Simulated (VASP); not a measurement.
# Si16C (a cell with a defect) in VASP: further runs, part 3 of 3

VASP 6.6.1.

**4. Single point, PBE+D3(BJ), collinear spin, zero start**

INCAR reads:

```
ALGO     = Normal         # electronic algorithm
EDIFF    = 1E-6           # SCF threshold, eV
ENCUT    = 520            # plane-wave cutoff, eV
GGA      = PE             # functional
GGA_COMPAT= F            
ISIF     = 2              # what is computed and relaxed
ISMEAR   = 0              # smearing method
ISPIN    = 2              # spin polarisation
IVDW     = 12             # dispersion correction
LASPH    = T              # aspherical terms in the spheres
LCHARG   = T              # write CHGCAR
LELF     = T              # ELF
LORBIT   = 11             # projections on sites
LREAL    = F              # projectors in reciprocal space
LVHAR    = T            
LWAVE    = F              # write WAVECAR
MAGMOM   = 0 0 0 0 0 0 0 0 0 0 0 0 0 0 0 0 0 # initial moments
NBANDS   = 52             # bands
NELM     = 200            # most SCF steps
PREC     = Accurate       # precision mode
SIGMA    = 0.02           # smearing width, eV
```

KPOINTS reads:

```
k-points
0
Gamma
  2 2 2
```

POSCAR reads:

```
Si16C
1.0
    0.0000000000      5.4300000000      5.4300000000
    5.4300000000      0.0000000000      5.4300000000
    5.4300000000      5.4300000000      0.0000000000
Si C
16 1
Direct
    0.0012821363      0.0161882136     -0.0153782689
    0.1447253223      0.1095481584      0.1141063536
    0.0045094843     -0.0006754144      0.4868477901
    0.1383932781      0.1125453959      0.6122840700
    0.0431460405      0.4767469613     -0.0244145488
    0.0674309392      0.6688902394      0.1953569061
   -0.0145388582      0.4804215470      0.5494622468
    0.1423520258      0.6261168508      0.6087505525
    0.5181623389     -0.0291157459     -0.0045571823
    0.6355472376      0.1046168508      0.1178424494
    0.5110863720     -0.0060670350      0.4908047882
    0.6310007366      0.1167600368      0.6217198895
    0.4982317680      0.4717190608     -0.0168720994
    0.6481432781      0.5964740331      0.1047985267
    0.5160976059      0.4908937385      0.4789066298
    0.6225306630      0.6207516575      0.6163013812
    0.2264640884      0.4858180479      1.0551224678
```

Potentials or basis: VASP PAW PBE potentials, release 64 (Si, C).

Launch:

```bash
$ cat potpaw_PBE.64/Si/POTCAR potpaw_PBE.64/C/POTCAR > POTCAR
$ mpirun -np 1 vasp_std > vasp.out
```

OUTCAR:

```text
EDIFF = 1E-6
   ENCUT = 520
   GGA = PE
   ISIF = 2
   ISMEAR = 0
   ISPIN = 2
   IVDW = 12
   LASPH = T
   LORBIT = 11
   LREAL = F
   NELM = 200
   PREC = Accurate
 IVDW          = 12

 ion  position               nearest neighbor table
   1  0.001  0.016  0.985-   6 2.27  10 2.30   2 2.31   4 2.34
   2  0.145  0.110  0.114-   1 2.31   5 2.31   3 2.34   9 2.34
   3  0.005  0.999  0.487-   4 2.34   2 2.34   8 2.34  12 2.34
   4  0.138  0.113  0.612-   3 2.34  11 2.34   7 2.34   1 2.34
   5  0.043  0.477  0.976-  17 1.83   2 2.31   8 2.31  14 2.48   6 2.85
   6  0.067  0.669  0.195-  17 1.76   1 2.27   7 2.27  13 2.82   5 2.85
   7  0.985  0.480  0.549-   6 2.27  16 2.30   8 2.31   4 2.34
   8  0.142  0.626  0.609-   7 2.31   5 2.31   3 2.34  15 2.35
   9  0.518  0.971  0.995-  10 2.34   2 2.34  12 2.35  14 2.35
  10  0.636  0.105  0.118-   1 2.30  13 2.31  11 2.34   9 2.34
  11  0.511  0.994  0.491-   4 2.34  10 2.34  16 2.34  12 2.34
  12  0.631  0.117  0.622-   3 2.34  11 2.34   9 2.35  15 2.35
  13  0.498  0.472  0.983-  17 1.83  10 2.31  16 2.31  14 2.49   6 2.82
  14  0.648  0.596  0.105-  15 2.35   9 2.35   5 2.48  13 2.49
  15  0.516  0.491  0.479-   8 2.35  16 2.35  12 2.35  14 2.35
  16  0.623  0.621  0.616-   7 2.30  13 2.31  11 2.34  15 2.35
  17  0.226  0.486  0.055-   6 1.76  13 1.83   5 1.83

  LATTYP: Found a face centered cubic cell.
 ALAT       =    10.8600000000

  Lattice vectors:

 A1 = (   0.0000000000,   5.4300000000,   5.4300000000)
 A2 = (   5.4300000000,   0.0000000000,   5.4300000000)
 A3 = (   5.4300000000,   5.4300000000,   0.0000000000)

Analysis of symmetry for initial positions (statically):
=====================================================================
 Subroutine PRICEL returns:
 Original cell was already a primitive cell.

 Routine SETGRP: Setting up the symmetry group for a
 face centered cubic supercell.

 Subroutine GETGRP returns: Found  1 space group operations
 (whereof  1 operations were pure point group operations)
 out of a pool of 48 trial point group operations.

The static configuration has the point symmetry C_1 .

Analysis of symmetry for dynamics (positions and initial velocities):
=====================================================================
 Subroutine PRICEL returns:
 Original cell was already a primitive cell.

 Routine SETGRP: Setting up the symmetry group for a
 face centered cubic supercell.

 Subroutine GETGRP returns: Found  1 space group operations
 (whereof  1 operations were pure point group operations)
 out of a pool of 48 trial point group operations.

The dynamic configuration has the point symmetry C_1 .

Analysis of structural, dynamic, and magnetic symmetry:
=====================================================================
 Subroutine PRICEL returns:
 Original cell was already a primitive cell.

 Routine SETGRP: Setting up the symmetry group for a
 face centered cubic supercell.

 Subroutine GETGRP returns: Found  1 space group operations
 (whereof  1 operations were pure point group operations)
 out of a pool of 48 trial point group operations.

The overall configuration has the point symmetry C_1 .

 Subroutine INISYM returns: Found  1 space group operations
 (whereof  1 operations are pure point group operations),
 and found     1 'primitive' translations

----------------------------------------------------------------------------------------
[... 122 lines left out ...]
   EFERMI_NEDOS =   21; number of points for ismear=-14 and -15
   IALGO  =     38    algorithm
   IMIX   =      4    mixing-type and parameters
     AMIX     =   0.40;   BMIX     =  1.00
     AMIX_MAG =   1.60;   BMIX_MAG =  1.00
  volume/ion in A,a.u.               =      18.84       127.11
  Fermi-wavevector in a.u.,A,eV,Ry     =   0.976715  1.845724 12.979587  0.953973
  Thomas-Fermi vector in A             =   2.107356
   LORBIT       =     11    0 simple, 1 ext, 2 COOP (PROOUT), +10 PAW based schemes
   GGA     = PE    functional components
   LHFCALC =     F    Hartree Fock is set to
   AEXX    =    0.0000 exact exchange contribution
   IVDW    =    12    specifies the selected vdW correction
   LEPSILON=     F    determine dielectric tensor
   LRPA    =     F    only Hartree local field effects (RPA)
 spin polarized calculation
 Gauss-broadening in eV      SIGMA  =   0.02
  energy-cutoff  :      520.00
  volume of cell :      320.21
 maximum number of plane-waves:      8646
 NGX is ok and might be reduce to    60

 number of electron      68.0000000 magnetization       0.0000000

 number of electron      68.0000000 magnetization      -0.0025117

 Free energy of the ion-electron system (eV)
  ---------------------------------------------------
  ext. energy  EPLUGINS =         0.00000000
  ---------------------------------------------------
  free energy    TOTEN  =       -91.08718292 eV

  energy without entropy =      -91.08436507  energy(sigma->0) =      -91.08577399

 E-fermi :   6.3306     XC(G=0):  -9.5537

 val. band max:        6.3300024772   @ k =   0.0000   0.0000   0.5000
 cond. band min:       6.3310754265   @ k =   0.0000   0.0000   0.0000
 fundamental gap:      0.0010729493
 Fermi energy:         6.3305585595

 spin component 1

 k-point     1 :       0.0000    0.0000    0.0000
  band No.  band energies     occupation
      1      -7.0592      1.00000
      2      -5.3314      1.00000
      3      -3.8679      1.00000
      4      -3.8106      1.00000
      5      -3.7580      1.00000
      6      -2.9415      1.00000
[... 381 lines left out ...]
     45      10.1304      0.00000
     46      10.1983      0.00000
 Fermi energy:         6.3305585595

 spin component 2

 k-point     1 :       0.0000    0.0000    0.0000
  band No.  band energies     occupation
      1      -7.0596      1.00000
      2      -5.3316      1.00000
      3      -3.8681      1.00000
      4      -3.8107      1.00000
      5      -3.7581      1.00000
      6      -2.9416      1.00000
[... 381 lines left out ...]
     45      10.1303      0.00000
     46      10.1981      0.00000
 [bands above 46 left out]

------------------------ aborting loop because EDIFF is reached ----------------------------------------

 Edisp (eV)   -5.32941

 E8    (eV) :    -2.1879

  FORCE on cell =-STRESS in cart. coord.  units (eV):
  Direction    XX          YY          ZZ          XY          YZ          ZX
  --------------------------------------------------------------------------------------
  -------------------------------------------------------------------------------------
  Total       9.02704     1.19281     1.14359     0.22482    -2.46642    -0.11043
  in kB      45.16754     5.96832     5.72204     1.12491   -12.34093    -0.55255
  external pressure =       18.95 kB  Pullay stress =        0.00 kB

 VOLUME and BASIS-vectors are now :
 -----------------------------------------------------------------------------
  energy-cutoff  :      520.00
  volume of cell :      320.21
      direct lattice vectors                 reciprocal lattice vectors
     0.000000000  5.430000000  5.430000000    -0.092081031  0.092081031  0.092081031
     5.430000000  0.000000000  5.430000000     0.092081031 -0.092081031  0.092081031
     5.430000000  5.430000000  0.000000000     0.092081031  0.092081031 -0.092081031

 POSITION                                       TOTAL-FORCE (eV/Angst)
 -----------------------------------------------------------------------------------
      5.43440      5.35346      0.09486         0.001021     -0.012238     -0.013132
      1.21444      1.40546      1.38071        -0.006589     -0.011335     -0.001481
      8.06992      2.66807      5.45082        -0.026912      0.017216      0.000002
      3.93582      4.07618      1.36260         0.002861     -0.004256      0.001858
      7.88616      5.53171      2.82302         0.016597      0.043294      0.019677
      4.69286      1.42694      3.99822         0.128705     -0.022982      0.003282
[... 9 lines left out ...]
      6.71720      6.72686      6.75102        -0.026963     -0.012620      0.006248
      2.93731      1.52902      3.86769        -0.037302      0.071151     -0.038606
 -----------------------------------------------------------------------------------
    total drift:                                0.000484     -0.000177      0.000194

  FREE ENERGIE OF THE ION-ELECTRON SYSTEM (eV)
  ---------------------------------------------------
  free  energy   TOTEN  =       -96.4165903954 eV

  energy  without entropy=      -96.4137725415  energy(sigma->0) =      -96.41518147

 total charge

# of ion       s       p       d       tot
------------------------------------------
    1        0.754   0.980   0.000   1.733
    2        0.753   0.955   0.000   1.708
    3        0.740   0.959   0.000   1.700
    4        0.741   0.952   0.000   1.693
    5        0.747   0.927   0.000   1.675
    6        0.794   0.931   0.000   1.725
[... 9 lines left out ...]
   16        0.749   0.962   0.000   1.711
   17        0.885   1.604   0.000   2.489
--------------------------------------------------
tot         12.867  16.831   0.000  29.698

 magnetization (x)

# of ion       s       p       d       tot
------------------------------------------
    1        0.000  -0.000   0.000   0.000
    2       -0.000  -0.000   0.000  -0.000
    3        0.000  -0.000   0.000  -0.000
    4       -0.000  -0.000   0.000  -0.000
    5       -0.000  -0.000   0.000  -0.000
    6       -0.000  -0.000   0.000  -0.000
[... 9 lines left out ...]
   16       -0.000  -0.000   0.000  -0.000
   17       -0.000  -0.000   0.000  -0.000
--------------------------------------------------
tot         -0.000  -0.000   0.000  -0.000
```

Run time: 14 min. Hardware: 1 thread of AMD EPYC 7R13, shared host; peak memory 0.74 GiB.

Results:

```
Free energy                                           : -96.4166 eV
Pressure                                              : 1.9 GPa
Largest force                                         : 0.131 eV/Å
Band gap on the k mesh                                : zero (filled and empty bands overlap)
Net moment                                            : 0.00 μB per cell
Valence electrons inside the program's atomic spheres : Si 1.73, 1.71, 1.70, 1.69, 1.68, 1.67, 1.65 (each value once); C 2.49
Dispersion energy per atom                            : -0.313 eV
```

Forces on the atoms (eV/Å):
```
Si   0.001 -0.012 -0.013
Si  -0.007 -0.011 -0.001
Si  -0.027  0.017  0.000
Si   0.003 -0.004  0.002
Si   0.017  0.043  0.020
Si   0.129 -0.023  0.003
Si   0.006  0.004 -0.001
Si  -0.008  0.022 -0.023
Si  -0.005 -0.030  0.015
Si   0.003 -0.028  0.002
Si  -0.012 -0.014  0.003
Si  -0.029 -0.004  0.012
Si  -0.019  0.002  0.025
Si   0.021 -0.015  0.000
Si  -0.010 -0.006 -0.011
Si  -0.027 -0.013  0.006
C   -0.037  0.071 -0.039
```

Levels at points of the mesh, in eV from the Fermi level:
Spin up:
| k point | band 30 | band 31 | band 32 | band 33 | band 34 | band 35 | band 36 | band 37 | band 38 | band 39 |
| --- | --- | --- | --- | --- | --- | --- | --- | --- | --- | --- |
| (0.00, 0.00, 0.00) | -1.41 | -1.23 | -0.80 | -0.50 | -0.39 | -0.35 | 0.00 | 0.33 | 0.52 | 0.66 |
| (0.50, 0.00, 0.00) | -1.56 | -1.40 | -1.26 | -1.03 | -0.12 | 0.69 | 0.72 | 1.07 | 1.17 | 1.21 |
| (0.00, 0.50, 0.00) | -1.73 | -1.24 | -1.21 | -1.09 | -0.09 | 0.63 | 0.75 | 1.04 | 1.07 | 1.31 |
| (0.00, 0.00, 0.50) | -1.74 | -1.27 | -1.26 | -0.99 | 0.00 | 0.51 | 0.78 | 0.94 | 1.11 | 1.20 |
| (0.50, 0.50, 0.50) | -1.57 | -1.40 | -1.26 | -1.03 | -0.10 | 0.68 | 0.71 | 1.08 | 1.17 | 1.22 |
| (0.50, 0.50, 0.00) | -1.88 | -1.84 | -1.72 | -1.00 | -0.81 | 0.89 | 1.15 | 1.40 | 1.93 | 2.07 |
| (0.00, 0.50, 0.50) | -1.82 | -1.81 | -1.76 | -1.11 | 0.38 | 0.51 | 1.02 | 1.45 | 1.80 | 1.83 |
| (0.50, 0.00, 0.50) | -1.87 | -1.83 | -1.70 | -1.01 | -0.80 | 0.87 | 1.13 | 1.39 | 1.91 | 2.07 |
Spin down:
```
           k point  band 32  band 33  band 34  band 35  band 36  band 37
(0.00, 0.00, 0.00)    -0.80    -0.50    -0.39    -0.35     0.00     0.33
(0.50, 0.00, 0.00)    -1.26    -1.03    -0.12     0.69     0.72     1.07
(0.00, 0.50, 0.00)    -1.21    -1.09    -0.09     0.63     0.75     1.04
(0.00, 0.00, 0.50)    -1.26    -0.99     0.00     0.51     0.78     0.94
(0.50, 0.50, 0.50)    -1.26    -1.03    -0.10     0.68     0.71     1.08
(0.50, 0.50, 0.00)    -1.72    -1.00    -0.81     0.89     1.15     1.40
(0.00, 0.50, 0.50)    -1.76    -1.11     0.38     0.51     1.02     1.45
(0.50, 0.00, 0.50)    -1.70    -1.01    -0.80     0.87     1.13     1.39
```

Caveat: the k points lie up to 0.50 Å⁻¹ apart, too coarse for converged energies and pressures of a metal.

**5. Single point, PBE+D3(BJ), collinear spin, zero start**

INCAR reads:

```
ALGO     = Normal         # electronic algorithm
EDIFF    = 1E-6           # SCF threshold, eV
ENCUT    = 520            # plane-wave cutoff, eV
GGA      = PE             # functional
GGA_COMPAT= False        
ISIF     = 2              # what is computed and relaxed
ISMEAR   = 0              # smearing method
ISPIN    = 2              # spin polarisation
IVDW     = 12             # dispersion correction
LASPH    = True           # aspherical terms in the spheres
LCHARG   = False          # write CHGCAR
LORBIT   = 11             # projections on sites
LREAL    = False          # projectors in reciprocal space
LWAVE    = False          # write WAVECAR
MAGMOM   = 0 0 0 0 0 0 0 0 0 0 0 0 0 0 0 0 0 # initial moments
NBANDS   = 52             # bands
NELM     = 200            # most SCF steps
PREC     = Accurate       # precision mode
SIGMA    = 0.02           # smearing width, eV
```

KPOINTS is that of step 4.

POSCAR reads:

```
Si16C
1.0
    0.0000000000      5.4300000000      5.4300000000
    5.4300000000      0.0000000000      5.4300000000
    5.4300000000      5.4300000000      0.0000000000
Si C
16 1
Direct
   -0.0163230203     -0.0235121547      0.0126694291
    0.1076337017      0.1160261510      0.1238593002
   -0.0035601289     -0.0003768877      0.4976041436
    0.1160523941      0.1138218232      0.6382912523
   -0.0159029466      0.4895097606      0.0033511971
    0.1291063536      0.5775457643      0.1382790976
    0.0084211786      0.4878255985      0.5040657459
    0.1163064457      0.6260438306      0.6305907919
    0.4807671271     -0.0016372928      0.0084485267
    0.5877343462      0.1181089319      0.1502853591
    0.4898443831      0.0024696133      0.5160252302
    0.6231922652      0.1217036832      0.6361186004
    0.5505977901      0.5454186004     -0.0718036832
    0.6163542357      0.6292542357      0.1302663904
    0.4892155617      0.4941820442      0.5046402394
    0.6452355433      0.6412095764      0.5706418048
    0.3923455801      0.3800763352      1.0617150092
```

Launch:

```bash
$ cat potpaw_PBE.64/Si/POTCAR potpaw_PBE.64/C/POTCAR > POTCAR
$ mpirun -np 1 vasp_std > vasp.out
```

It took 11 min on 1 thread of AMD EPYC 7R13, shared host; peak memory 0.74 GiB.

It converged, with:

| Item | Value |
| --- | --- |
| Free energy | -96.4031 eV |
| Pressure | 1.7 GPa |
| Largest force | 0.221 eV/Å |
| Band gap on the k mesh | zero (filled and empty bands overlap) |
| Net moment | 0.00 μB per cell |
| Valence electrons inside the program's atomic spheres | Si 1.65, 1.70, 1.71, 1.67, 1.72, 1.73, 1.69 (each value once); C 2.48 |
| Dispersion energy per atom | -0.314 eV |

Forces in eV/Å, atoms in the order of the input:
```
Si   0.015  0.017 -0.028
Si  -0.013  0.029 -0.031
Si   0.006  0.015 -0.020
Si   0.026  0.003 -0.035
Si  -0.020  0.041 -0.004
Si   0.051  0.011 -0.015
Si   0.022  0.014 -0.028
Si  -0.006  0.011 -0.012
Si  -0.019  0.019 -0.022
Si  -0.008 -0.114  0.001
Si  -0.005 -0.041  0.000
Si  -0.002  0.003 -0.015
Si  -0.003 -0.003  0.221
Si  -0.034  0.008 -0.008
Si   0.001  0.013 -0.009
Si  -0.004 -0.023  0.032
C   -0.007 -0.004 -0.027
```

Stress tensor (GPa, compression positive):
```
 0.33  1.17 -0.20
 1.17  0.33 -0.28
-0.20 -0.28  4.36
```

Levels at points of the mesh, in eV from the Fermi level:
Spin up:
| k point | band 30 | band 31 | band 32 | band 33 | band 34 | band 35 | band 36 | band 37 | band 38 | band 39 |
| --- | --- | --- | --- | --- | --- | --- | --- | --- | --- | --- |
| (0.00, 0.00, 0.00) | -1.39 | -1.25 | -0.79 | -0.47 | -0.43 | -0.28 | 0.11 | 0.36 | 0.60 | 0.64 |
| (0.50, 0.00, 0.00) | -1.54 | -1.37 | -1.26 | -1.01 | -0.28 | 0.63 | 0.83 | 1.10 | 1.16 | 1.26 |
| (0.00, 0.50, 0.00) | -1.55 | -1.37 | -1.29 | -1.02 | -0.25 | 0.65 | 0.81 | 1.13 | 1.16 | 1.23 |
| (0.00, 0.00, 0.50) | -1.72 | -1.26 | -1.23 | -0.94 | -0.10 | 0.54 | 0.81 | 0.92 | 1.11 | 1.27 |
| (0.50, 0.50, 0.50) | -1.72 | -1.20 | -1.17 | -1.04 | -0.18 | 0.67 | 0.74 | 1.06 | 1.11 | 1.35 |
| (0.50, 0.50, 0.00) | -1.78 | -1.77 | -1.74 | -1.08 | 0.29 | 0.52 | 0.96 | 1.42 | 1.87 | 1.92 |
| (0.00, 0.50, 0.50) | -1.87 | -1.83 | -1.69 | -0.94 | -0.84 | 0.85 | 1.11 | 1.40 | 1.96 | 2.11 |
| (0.50, 0.00, 0.50) | -1.87 | -1.78 | -1.66 | -0.96 | -0.84 | 0.80 | 1.07 | 1.40 | 1.94 | 2.10 |
Spin down:
| k point | band 32 | band 33 | band 34 | band 35 | band 36 | band 37 |
| --- | --- | --- | --- | --- | --- | --- |
| (0.00, 0.00, 0.00) | -0.79 | -0.47 | -0.43 | -0.28 | 0.11 | 0.36 |
| (0.50, 0.00, 0.00) | -1.26 | -1.01 | -0.28 | 0.63 | 0.83 | 1.10 |
| (0.00, 0.50, 0.00) | -1.29 | -1.02 | -0.25 | 0.65 | 0.81 | 1.13 |
| (0.00, 0.00, 0.50) | -1.23 | -0.94 | -0.10 | 0.54 | 0.81 | 0.92 |
| (0.50, 0.50, 0.50) | -1.17 | -1.04 | -0.18 | 0.67 | 0.74 | 1.06 |
| (0.50, 0.50, 0.00) | -1.74 | -1.08 | 0.29 | 0.52 | 0.96 | 1.42 |
| (0.00, 0.50, 0.50) | -1.69 | -0.94 | -0.84 | 0.85 | 1.11 | 1.40 |
| (0.50, 0.00, 0.50) | -1.66 | -0.96 | -0.84 | 0.80 | 1.07 | 1.40 |

Caveat: the k points lie up to 0.50 Å⁻¹ apart, too coarse for converged energies and pressures of a metal.

**6. The runs side by side**

| cell | gap on the mesh (eV) | pressure (GPa) | moment (μB) | largest force (eV/Å) |
| --- | --- | --- | --- | --- |
| as given, atomic positions A | none | 1.5 | 0.00 | 0.03 |
| as given, atomic positions B | none | 1.6 | 0.00 | 0.25 |
| as given, atomic positions C | none | 1.9 | 0.00 | 0.13 |
| as given, atomic positions D | none | 1.7 | 0.00 | 0.22 |

Alike in all rows: task single point; level PBE+D3(BJ); potentials or basis VASP PAW PBE potentials, release 64 (Si, C); spin collinear, zero start; k mesh 2 × 2 × 2; cutoff (eV) 520; smearing gaussian 0.02 eV.

Caveats: all runs use coarse meshes.

Total energies depend on the potentials used, so only differences within one code and one set of settings carry meaning.

The gap in the log of VASP goes by the Fermi energy; the results here count the filled bands.